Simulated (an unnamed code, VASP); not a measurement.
# Ca2CuOsC6N6 in VASP and in the unnamed code

```
Ca Cu Os C N
1.0
     0.00000    5.32499    5.32499
     5.32499    0.00000    5.32499
     5.32499    5.32499    0.00000
Ca Cu Os C N
2 1 1 6 6
Direct
  0.25000 0.25000 0.25000
  0.75000 0.75000 0.75000
  0.00000 0.00000 0.00000
  0.50000 0.50000 0.50000
  0.79688 0.20312 0.20312
  0.20312 0.79688 0.20312
  0.20312 0.20312 0.79688
  0.20312 0.79688 0.79688
  0.79688 0.20312 0.79688
  0.79688 0.79688 0.20312
  0.68579 0.31421 0.31421
  0.31421 0.68579 0.31421
  0.31421 0.31421 0.68579
  0.31421 0.68579 0.68579
  0.68579 0.31421 0.68579
  0.68579 0.68579 0.31421
```

Alike in both runs: functional PBE; k mesh 4 × 4 × 4; occupations gaussian, width 0.1 eV; collinear spin.

The unnamed code relaxed the structure, and its values are those at the end. VASP's run is a single point on that final structure, the one shown.

|  | VASP | unnamed code |
| --- | --- | --- |
| version | VASP 6.6.1 | unnamed code |
| potentials or method | VASP PAW PBE potentials, release 64 (Ca_sv, Cu, Os, C, N) | scalar-relativistic, plane waves, PAW |
| plane-wave cutoff (eV) | 520 | 420 |
| valence electrons in the cell | 93 | 109 |

|  | VASP | unnamed code | unnamed code less VASP |
| --- | --- | --- | --- |
| gap on the k mesh at the Fermi level (eV) | none | none | - |
| pressure (GPa) | 0.6 | 0.0 | -0.61 |
| rms of the force components (eV/Å) | 0.114 | 0.004 | -0.1095 |
| net moment per atom (μB) | 0.00 | 0.00 | 0.000 |

A gap of «none» marks a metal or a gap that the smearing closes. With one functional, cell and mesh, what is left measures potentials, basis and numerics. VASP's potentials hold 93 valence electrons a cell and the unnamed code's 109, so a difference there can come from the potentials and not from the codes. The unnamed code's warnings: seeded moment not kept.

Spin-orbit coupling is off throughout. Noted on VASP's run: the standard files for N, O and F lose accuracy on very short bonds.

Time and hardware:

|  | VASP | unnamed code |
| --- | --- | --- |
| wall time | not given | 129 s |
| run on | 1 core | 1 thread |
| processor | virtual AMD Turin | Intel Xeon 6975P-C (Granite Rapids) |
| launch command | `mpirun -np 1 vasp_std > vasp.out` | `dft run input.yaml --threads 1 --pin off --max-ram 2560MiB --backend cpu --events-out ev --progress --plain --runs-dir out` |

Each time is that of a single run on a shared host, so it is rough. The unnamed code's time covers its whole relaxation, of 9 steps. The unnamed code was a development build.
